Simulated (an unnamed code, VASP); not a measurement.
**Y in VASP and in the unnamed code**

Contents of INCAR:

```
ALGO = Fast
EDIFF = 1E-7
ENCUT = 520
GGA = PS
ISIF = 2
ISMEAR = 0
LASPH = True
LCHARG = True
LELF = True
LREAL = False
LVHAR = True
LWAVE = False
NBANDS = 18
NELM = 80
PREC = Accurate
SIGMA = 0.15
```

Contents of KPOINTS:

```
k-points
0
Gamma
  18 18 12
```

POSCAR

```
Y
1.0
    3.5975166209      0.0000000000      0.0044968958
   -1.7987583104      3.1155407842     -0.0022484479
    0.0069822001      0.0000000000      5.5857601125
Y
2
Direct
    0.3333333333      0.6666666667      0.2500000000
    0.6666666667      0.3333333333      0.7500000000
```

Input for the unnamed code:

```yaml
crystal:
  lattice:
    - [3.5975166209, 0.0, 0.0044968958]
    - [-1.7987583104, 3.1155407842, -0.0022484479]
    - [0.0069822001, 0.0, 5.5857601125]
  atoms:
    - { symbol: "Y", position: [0.3333333333, 0.6666666667, 0.25] }
    - { symbol: "Y", position: [0.6666666667, 0.3333333333, 0.75] }
basis:
  ecutwfc: 420
kpoints:
  mp_grid: { grid: [18, 18, 12] }
hamiltonian:
  xc: pbesol
scf:
  occupations: { method: gaussian, width: 0.15 }
output:
  forces: true
  stress: true
  eigenvalues: true
```

Change from the starting cell: strain +0.0025 x Voigt [0, 0, 0, 0, 1, 0], atoms carried along.

Alike in both runs: task single point; functional PBEsol; k mesh 18 × 18 × 12; occupations gaussian, width 0.15 eV; no spin polarisation.

|  | VASP | unnamed code |
| --- | --- | --- |
| version | VASP 6.6.1 | unnamed code |
| potentials or method | VASP PAW PBE potentials, release 64 (Y_sv) | scalar-relativistic, plane waves, PAW |
| plane-wave cutoff (eV) | 520 | 420 |
| valence electrons in the cell | 22 | 22 |

```csv
,VASP,unnamed code,unnamed code less VASP
gap on the k mesh at the Fermi level (eV),none,none,-
pressure (GPa),-0.1,0.0,+0.13
"traceless stress, the component that is largest in VASP (GPa)",-0.07,-0.06,0.000
```

VASP's potentials were made for PBE, not for PBEsol. A gap of «none» marks a metal or a gap that the smearing closes.

Run times:

- unnamed code: 32 s of wall time on 1 thread of an Arm Neoverse V2, started by `dft run input.yaml --threads 1 --pin off --max-ram 2560MiB --backend cpu --events-out ev --progress --plain --runs-dir out`.

Each run was timed once on a host shared with other jobs, which can slow it. A run may also have computed things that aren't shown. The unnamed code was a development build. These times show the scale of the cost.
